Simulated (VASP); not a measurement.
Set up this calculation in VASP 6.6.1, as the native input.

```yaml
Task: single point
Functional: PBE
Potentials_or_basis: VASP PAW PBE potentials, release 64 (Al)
Cutoff: 400 eV
k_mesh: 3 × 2 × 1
Occupations: gaussian, width 0.05 eV
Spin: no spin polarisation
Dipole_correction: no
Further_INCAR_settings: ALGO = Normal; EDIFF = 1e-06; NBANDS = 44; NELMDL = -8
```

The structure of Al lies in POSCAR:

```
Al
1.0
    5.7275650000      0.0000000000      0.0000000000
    4.2956740000      7.4403250000      0.0000000000
    0.0000000000      0.0000000000     17.6765370000
Al
19
Direct
    0.1666665958      0.1111111410      0.0565722234
    0.6666666831      0.1111111410      0.0565722234
    0.1666667458      0.4444444295      0.0565722234
    0.6666666585      0.4444444295      0.0565722234
    0.1666666204      0.7777778524      0.0565722234
    0.6666667077      0.7777778524      0.0565722234
   -0.1685992616      0.2197362346      0.1931236305
    0.3327638138      0.2201635009      0.1904490116
   -0.1671456821      0.5526470954      0.1916896958
    0.3335825862      0.5511915138      0.1925356760
   -0.1579736999      0.8861267485      0.1896431976
    0.3373423901      0.8865427249      0.1896979029
    0.0228010951      0.0001741859      0.3311632250
    0.5445293396     -0.0195750858      0.3201782679
   -0.0384938000      0.3493965653      0.3244031905
    0.4814932553      0.3265878843      0.3334375958
    0.0111058613      0.6639632005      0.3269497300
    0.4979563174      0.6671036547      0.3281493994
    0.2458929296      1.1420080440      0.4395425982
```

One way to write it, as run:

INCAR

```
SYSTEM = Al
ALGO = Normal
EDIFF = 1E-6
ENCUT = 400
GGA = PE
GGA_COMPAT = .FALSE.
ISIF = 2
ISMEAR = 0
LASPH = .TRUE.
LCHARG = .FALSE.
LREAL = .FALSE.
LWAVE = .FALSE.
NBANDS = 44
NELM = 120
NELMDL = -8
PREC = Accurate
SIGMA = 0.05
```

KPOINTS

```
k-points
0
G
  3 2 1
  0 0 0
```

Potentials or basis: VASP PAW PBE potentials, release 64 (Al).

Run with:

```sh
$ cat potpaw_PBE.64/Al/POTCAR > POTCAR
$ mpirun -np 1 vasp_std > vasp.out
```

Results of the run:

```json
{
 "Largest force": "0.176 eV/Å",
 "Band gap on the k mesh": "zero (an odd number of electrons rules out a gap without spin polarisation)"
}
```

Caveat: the k points lie up to 0.42 Å⁻¹ apart, too coarse for converged energies and pressures of a metal; there is no dipole correction, which matters where the two faces differ.

Wall time 5.9 min on 1 thread of Intel Xeon 8481C, on a shared host, peak memory 0.53 GiB.
